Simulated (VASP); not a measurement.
Ba: single point with PBE

Ba:

```
Ba
1.0
    -2.51846    2.51846    2.51846
     2.51846   -2.51846    2.51846
     2.51846    2.51846   -2.51846
Ba
1
Direct
  0.00000 0.00000 0.00000
```

```
Program             : VASP 6.6.1
Task                : single point
Functional          : PBE
Potentials or basis : VASP PAW PBE potentials, release 64 (Ba_sv)
Cutoff              : 520 eV
k mesh              : 6 × 6 × 6
Occupations         : fermi-dirac, width 0.05 eV
Spin                : no spin polarisation
```

The pressure is 0.1 GPa and the band gap on the k mesh is zero (bands 5 and 6 overlap by 0.63 eV).

Levels at points of the mesh, in eV from the Fermi level:
| k point | band 1 | band 2 | band 3 | band 4 | band 5 | band 6 | band 7 | band 8 | band 9 | band 10 |
| --- | --- | --- | --- | --- | --- | --- | --- | --- | --- | --- |
| (0.00, 0.00, 0.00) | -28.94 | -13.90 | -13.90 | -13.90 | -2.77 | 1.79 | 1.79 | 1.79 | 3.17 | 3.17 |
| (0.50, 0.00, 0.00) | -28.90 | -14.34 | -14.04 | -13.90 | -0.91 | 0.66 | 1.18 | 3.13 | 3.70 | 5.12 |
| (0.50, 0.50, 0.50) | -28.87 | -14.20 | -14.20 | -14.20 | -0.56 | -0.56 | 4.26 | 4.26 | 4.26 | 4.64 |

Run time: 7.6 s on 1 thread of Intel Xeon 8481C, on a shared host, peak memory 0.17 GiB.

Caveat: spin-orbit coupling is left out, which moves the levels of the heavy elements.
